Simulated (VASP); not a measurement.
# CmFeSi (P-6m2) in VASP: single point with PBEsol

Aim: the single point of CmFeSi with PBEsol.

Everything below comes from runs of VASP 6.6.1. Logs are shortened: lines on timing, memory, paths and dates and some standing lists are left out, and cuts for length are marked.

**1. The cell of the first run**

It takes space group P-6m2 (No. 187, hexagonal). The conventional cell has a = 4.013 Å, b = 4.013 Å, c = 3.781 Å, α = 90.00°, β = 90.00°, γ = 120.00°. Cm (site symmetry -6m2) has 6 Fe at 2.99 Å and 6 Si at 2.99 Å and 8 Cm at 3.78 to 4.01 Å within 4.1 Å. Fe (site symmetry -6m2) has 3 Si at 2.32 Å and 6 Cm at 2.99 Å within 3.1 Å. Si (site symmetry -6m2) has 3 Fe at 2.32 Å and 6 Cm at 2.99 Å within 3.1 Å.

**2. Single point, PBEsol, collinear spin, ferrimagnetic start**

Contents of INCAR:

```
ALGO = Normal
EDIFF = 1E-6
ENCUT = 520
GGA = PS
ISIF = 2
ISMEAR = 0
ISPIN = 2
LASPH = True
LCHARG = True
LELF = True
LMAXMIX = 6
LORBIT = 11
LREAL = False
LVHAR = True
LWAVE = False
MAGMOM = 7.25 -1.26 0
NBANDS = 26
NELM = 150
PREC = Accurate
SIGMA = 0.05
```

Contents of KPOINTS:

```
k-points
0
Gamma
  10 10 8
```

Contents of POSCAR:

```
CmFeSi
1.0
    4.0134312677      0.0000000000      0.0000000000
   -2.0067156338      3.4757334342      0.0000000000
    0.0000000000      0.0000000000      3.7805208116
Cm Fe Si
1 1 1
Direct
    0.0000000000      0.0000000000      0.0000000000
    0.6666666667      0.3333333333      0.5000000000
    0.3333333333      0.6666666667      0.5000000000
```

Potentials or basis: VASP PAW PBE potentials, release 64 (Cm, Fe, Si).

Command:

```bash
$ cat potpaw_PBE.64/Cm/POTCAR potpaw_PBE.64/Fe/POTCAR potpaw_PBE.64/Si/POTCAR > POTCAR
$ mpirun -np 1 vasp_std > vasp.out
```

OUTCAR:

```text
EDIFF = 1E-6
   ENCUT = 520
   GGA = PS
   ISIF = 2
   ISMEAR = 0
   ISPIN = 2
   LASPH = True
   LORBIT = 11
   LREAL = False
   NELM = 150
   PREC = Accurate

 ion  position               nearest neighbor table
   1  0.000  0.000  0.000-   2 2.99   3 2.99   2 2.99   3 2.99   2 2.99   2 2.99   3 2.99   3 2.99
                             2 2.99   2 2.99   3 2.99   3 2.99
   2  0.667  0.333  0.500-   3 2.32   3 2.32   3 2.32   1 2.99   1 2.99   1 2.99   1 2.99   1 2.99
                             1 2.99
   3  0.333  0.667  0.500-   2 2.32   2 2.32   2 2.32   1 2.99   1 2.99   1 2.99   1 2.99   1 2.99
                             1 2.99

  LATTYP: Found a hexagonal cell.
 ALAT       =     4.0134312677
 C/A-ratio  =     0.9419672493

  Lattice vectors:

 A1 = (   4.0134312677,   0.0000000000,   0.0000000000)
 A2 = (  -2.0067156338,   3.4757334342,   0.0000000000)
 A3 = (   0.0000000000,   0.0000000000,   3.7805208116)

Analysis of symmetry for initial positions (statically):
=====================================================================
 Subroutine PRICEL returns:
 Original cell was already a primitive cell.

 Routine SETGRP: Setting up the symmetry group for a
 hexagonal supercell.

 Subroutine GETGRP returns: Found 12 space group operations
 (whereof 12 operations were pure point group operations)
 out of a pool of 24 trial point group operations.

The static configuration has the point symmetry D_3h.

Analysis of symmetry for dynamics (positions and initial velocities):
=====================================================================
 Subroutine PRICEL returns:
 Original cell was already a primitive cell.

 Routine SETGRP: Setting up the symmetry group for a
 hexagonal supercell.

 Subroutine GETGRP returns: Found 12 space group operations
 (whereof 12 operations were pure point group operations)
 out of a pool of 24 trial point group operations.

The dynamic configuration has the point symmetry D_3h.

Analysis of structural, dynamic, and magnetic symmetry:
=====================================================================
 Subroutine PRICEL returns:
 Original cell was already a primitive cell.

 Routine SETGRP: Setting up the symmetry group for a
 hexagonal supercell.

 Subroutine GETGRP returns: Found 12 space group operations
 (whereof 12 operations were pure point group operations)
 out of a pool of 24 trial point group operations.

[... 122 lines left out ...]
     AMIX_MAG =   1.60;   BMIX_MAG =  1.00
  volume/ion in A,a.u.               =      17.58       118.63
  Fermi-wavevector in a.u.,A,eV,Ry     =   1.356471  2.563359 25.034915  1.840014
  Thomas-Fermi vector in A             =   2.483472
   LORBIT       =     11    0 simple, 1 ext, 2 COOP (PROOUT), +10 PAW based schemes
   GGA     = PS    functional components
   LHFCALC =     F    Hartree Fock is set to
   AEXX    =    0.0000 exact exchange contribution
   IVDW    =     0    specifies the selected vdW correction
   LEPSILON=     F    determine dielectric tensor
   LRPA    =     F    only Hartree local field effects (RPA)
 spin polarized calculation
 Gauss-broadening in eV      SIGMA  =   0.05
  energy-cutoff  :      520.00
  volume of cell :       52.74
 maximum number of plane-waves:      1440
 NGX is ok and might be reduce to    30
   NGX = 15   NGY = 15   NGZ = 15

 number of electron      30.0000000 magnetization       5.9900000

 number of electron      30.0000000 magnetization      -5.7094022

 Free energy of the ion-electron system (eV)
  ---------------------------------------------------
  ext. energy  EPLUGINS =         0.00000000
  ---------------------------------------------------
  free energy    TOTEN  =       -33.98204477 eV

  energy without entropy =      -33.97903718  energy(sigma->0) =      -33.98054097

 E-fermi :   9.0388     XC(G=0): -11.9086

 val. band max:        9.0285031714   @ k =   0.4000   0.1000   0.5000
 cond. band min:       9.0444832941   @ k =   0.3000   0.1000   0.2500
 fundamental gap:      0.0159801227
 Fermi energy:         9.0388451099

 spin component 1

 k-point     1 :       0.0000    0.0000    0.0000
  band No.  band energies     occupation
      1     -38.7578      1.00000
      2      -9.4692      1.00000
      3      -9.4606      1.00000
      4      -9.4606      1.00000
      5      -0.6554      1.00000
      6       5.9522      1.00000
[... 685 lines left out ...]
     25      15.4656      0.00000
     26      17.3624      0.00000

 [... further k-points ...]

 spin component 2

 k-point     1 :       0.0000    0.0000    0.0000
  band No.  band energies     occupation
      1     -42.3174      1.00000
      2     -12.0671      1.00000
      3     -12.0671      1.00000
      4     -12.0509      1.00000
      5      -0.7982      1.00000
      6       6.0298      1.00000
[... 685 lines left out ...]
     25      14.6756      0.00000
     26      16.8257      0.00000

 [... further k-points ...]
[... 5 lines left out ...]
  --------------------------------------------------------------------------------------
  -------------------------------------------------------------------------------------
  Total       -0.1442342     -0.1442342     -0.2257359     -0.0000000      0.0000000     -0.0000000
  in kB       -4.3819243     -4.3819243     -6.8579976     -0.0000000      0.0000000     -0.0000000
  external PRESSURE =      -5.2072821 kB  Pullay stress =       0.0000000 kB

 VOLUME and BASIS-vectors are now :
 -----------------------------------------------------------------------------
  energy-cutoff  :      520.00
  volume of cell :       52.74
      direct lattice vectors                 reciprocal lattice vectors
     4.013431268  0.000000000  0.000000000     0.249163355  0.143854530  0.000000000
    -2.006715634  3.475733434  0.000000000     0.000000000  0.287709060  0.000000000
     0.000000000  0.000000000  3.780520812     0.000000000  0.000000000  0.264513820

 POSITION                                       TOTAL-FORCE (eV/Angst)
 -----------------------------------------------------------------------------------
      0.00000      0.00000      0.00000        -0.000000      0.000000      0.000000
      2.00672      1.15858      1.89026        -0.000000      0.000000      0.000000
     -0.00000      2.31716      1.89026         0.000000     -0.000000      0.000000
 -----------------------------------------------------------------------------------
    total drift:                                0.000000     -0.000000      0.000000

  FREE ENERGIE OF THE ION-ELECTRON SYSTEM (eV)
  ---------------------------------------------------
  free  energy   TOTEN  =       -33.9820447652 eV

  energy  without entropy=      -33.9790371832  energy(sigma->0) =      -33.98054097

 total charge

# of ion       s       p       d       f       tot
--------------------------------------------------
    1        2.192   6.245   0.886   6.965  16.288
    2        0.514   0.450   6.416   0.000   7.380
    3        0.781   0.930   0.000   0.000   1.710
--------------------------------------------------
tot          3.486   7.625   7.302   6.965  25.379

 magnetization (x)

# of ion       s       p       d       f       tot
--------------------------------------------------
    1       -0.028   0.075  -0.189  -6.492  -6.634
    2        0.030   0.002   1.208   0.000   1.240
    3        0.011   0.006   0.000   0.000   0.017
--------------------------------------------------
tot          0.013   0.083   1.019  -6.492  -5.377
```

stdout:

```text
POSCAR found type information on POSCAR CmFeSi
 POSCAR found :  3 types and       3 ions
 scaLAPACK will be used
 -----------------------------------------------------------------------------
|                                                                             |
|                                                                             |
|     You enforced a specific xc type in the INCAR file but a different       |
|     I HOPE YOU KNOW WHAT YOU ARE DOING!                                     |
|                                                                             |
 -----------------------------------------------------------------------------

 LDA part: xc-table for (Slater+PW92), standard interpolation
 POSCAR, INCAR and KPOINTS ok, starting setup
 FFT: planning ... GRIDC
 FFT: planning ... GRID_SOFT
 FFT: planning ... GRID
 WAVECAR not read
 entering main loop
```

Run time: 5 min. Hardware: 1 thread of Intel Xeon 6975P-C (Granite Rapids), shared host; peak memory 0.34 GiB.

Results:

- Free energy: -33.9820 eV
- Pressure: -0.5 GPa
- Net moment: -5.71 μB per cell
- Site moments: Cm -6.63; Fe +1.24; Si +0.02 μB
- Valence electrons inside the program's atomic spheres: Cm 16.29; Fe 7.38; Si 1.71

Caveat: the magnetic or orbital state may not be the lowest; the PAW data sets were made with another functional, which shifts forces and pressure a little; spin-orbit coupling is left out, which moves the levels of the heavy elements.
